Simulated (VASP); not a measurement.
Crystal: Mg2Si3N.

```
CELL_PARAMETERS angstrom
5.81576 0.00000 0.00000
-2.90788 5.03659 0.00000
0.00000 0.00000 3.02504
ATOMIC_POSITIONS crystal
Mg 0.33333 0.66667 0.50000
Mg 0.66667 0.33333 0.50000
Si 0.50000 0.50000 0.00000
Si 0.50000 0.00000 0.00000
Si 0.00000 0.50000 0.00000
N 0.00000 0.00000 0.50000
```

The cell was generated, and may not be a known phase.

```yaml
Program: VASP 6.6.1
Task: relaxation of cell and atoms
Functional: PBE
Potentials_or_basis: VASP PAW PBE potentials, release 64 (Mg, Si, N)
Cutoff: 600 eV
k_mesh: 3 × 3 × 5
Occupations: gaussian, width 0.2 eV
Spin: no spin polarisation
```

At the start: pressure 37.5 GPa; volume 14.77 Å³/atom.

How do energy, volume and symmetry change on relaxing?

Over 14 steps the energy falls by 1375.5 meV/atom and the volume is 16.50 Å³/atom (+11.7 %); space group P6/mmm (No. 191, to 0.1 Å) before and after.

Step by step:
```
step  energy change (eV)  largest force (eV/Å)  pressure (GPa)  volume (Å³)
   1              0.0000                0.0000           37.51        88.61
   2             -4.3747                0.0000           -3.38       140.21
   3             -4.4037                0.0000           -1.70       134.21
   4             -4.4031                0.0000           -2.18       135.82
   5             -5.1713                0.0000           -3.75       133.51
   6             -6.6466                0.0000           -6.89       126.74
   7             -8.1293                0.0000           -4.93       106.47
   8             -8.1908                0.0000           -2.65       102.71
   9             -8.1689                0.0000           -4.21       105.08
  10             -7.9840                0.0000            9.67        89.83
  11             -8.2498                0.0000           -0.23        99.34
  12             -8.2498                0.0000           -0.11        99.19
  13             -8.2498                0.0000           -0.02        99.07
  14             -8.2530                0.0000            0.05        98.98
```

Final structure:
```cif
data_structure
_symmetry_space_group_name_H-M 'P 1'
_symmetry_Int_Tables_number 1
_cell_length_a 4.6998
_cell_length_b 4.6998
_cell_length_c 5.1746
_cell_angle_alpha 90.000
_cell_angle_beta 90.000
_cell_angle_gamma 120.000
_cell_volume 98.98
loop_
_atom_site_label
_atom_site_type_symbol
_atom_site_fract_x
_atom_site_fract_y
_atom_site_fract_z
_atom_site_occupancy
Mg1 Mg 0.33333 0.66667 0.50000 1
Mg2 Mg 0.66667 0.33333 0.50000 1
Si1 Si 0.50000 0.50000 0.00000 1
Si2 Si 0.50000 0.00000 0.00000 1
Si3 Si 0.00000 0.50000 0.00000 1
N1 N 0.00000 0.00000 0.50000 1
```

Caveat: the k points lie up to 0.51 Å⁻¹ apart in the final cell, too coarse for converged energies and pressures of a metal; a cell axis changed by over 15 % at a fixed basis, so the end point is rough; an odd number of electrons without spin polarisation forces a metal; a magnetic or distorted state may lie lower.

Time and hardware: the PBE cell relaxation behind this (6 atoms in its input) needed 4.9 min of wall time on one MPI rank of Intel Xeon 8481C. Launch command: `mpirun -np 1 vasp_std > vasp.out`. The host was shared with other jobs, which can slow a run.
